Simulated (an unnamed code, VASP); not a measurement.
# In3Se in VASP and in the unnamed code

Contents of INCAR:

```
SYSTEM = In3Se
PREC = Accurate ; ENCUT = 520
EDIFF = 1E-6 ; ISMEAR = 0
SIGMA = 0.15 ; LREAL = .False.
LASPH = .True. ; NELM = 100
ALGO = Normal ; ISIF = 2
LWAVE = .False. ; LCHARG = .False.
GGA = PS ; IVDW = 12
NBANDS = 30
```

Contents of KPOINTS:

```
Automatic mesh
0
Gamma
  10 10 10
  0 0 0
```

POSCAR

```
In3Se
1.0
    4.4664135121      0.0000000000      0.0000000000
    0.0000000000      4.4664135121      0.0000000000
    0.0000000000      0.0000000000      4.7433311498
In Se
3 1
Direct
    0.0000000000      0.5000000000      0.5000000000
    0.5000000000      0.0000000000      0.5000000000
    0.5000000000      0.5000000000      0.0000000000
    0.0000000000      0.0000000000      0.0000000000
```

Input for the unnamed code:

```yaml
crystal:
  lattice:
    - [4.4664135121, 0.0, 0.0]
    - [0.0, 4.4664135121, 0.0]
    - [0.0, 0.0, 4.7433311498]
  atoms:
    - { symbol: In, position: [0.0, 0.5, 0.5] }
    - { symbol: In, position: [0.5, 0.0, 0.5] }
    - { symbol: In, position: [0.5, 0.5, 0.0] }
    - { symbol: Se, position: [0.0, 0.0, 0.0] }
basis:
  ecutwfc: 420
kpoints:
  mp_grid: { grid: [10, 10, 10] }
hamiltonian:
  xc: pbesol
  pseudopotentials: { kind: paw, paw: { folder: soft_1 } }
  dispersion: d3bj
scf:
  occupations: { method: gaussian, width: 0.15 }
output:
  forces: true
  stress: true
  eigenvalues: true
```

Alike in both runs: task single point; functional PBEsol; dispersion D3(BJ); k mesh 10 × 10 × 10; occupations gaussian, width 0.15 eV; no spin polarisation.

```csv
,VASP,unnamed code
version,VASP 6.6.1,unnamed code
potentials or method,"VASP PAW PBE potentials, release 64 (In_d, Se)","scalar-relativistic, plane waves, PAW"
plane-wave cutoff (eV),520,420
valence electrons in the cell,45,55
```

|  | VASP | unnamed code | unnamed code less VASP |
| --- | --- | --- | --- |
| gap on the k mesh at the Fermi level (eV) | none | none | - |
| pressure (GPa) | 1.1 | 1.1 | 0.00 |
| traceless stress, the component that is largest in VASP (GPa) | -0.43 | -0.42 | +0.003 |

VASP's potentials were made for PBE, not for PBEsol, and the unnamed code warns of the same on its side. A gap of «none» marks a metal or a gap that the smearing closes. VASP's potentials hold 45 valence electrons a cell and the unnamed code's 55, so a difference there can come from the potentials and not from the codes.

How long it took:

- unnamed code: 5.5 s of wall time on 2 threads of an Intel Xeon 6975P-C (Granite Rapids), started by `dft run input.yaml --threads 2 --pin off --max-ram 4096MiB --backend cpu --events-out ev --progress --plain --runs-dir out`.

Each run was timed once on a host shared with other jobs, which can slow it. A time includes anything else that the run computed. The unnamed code was a development build.
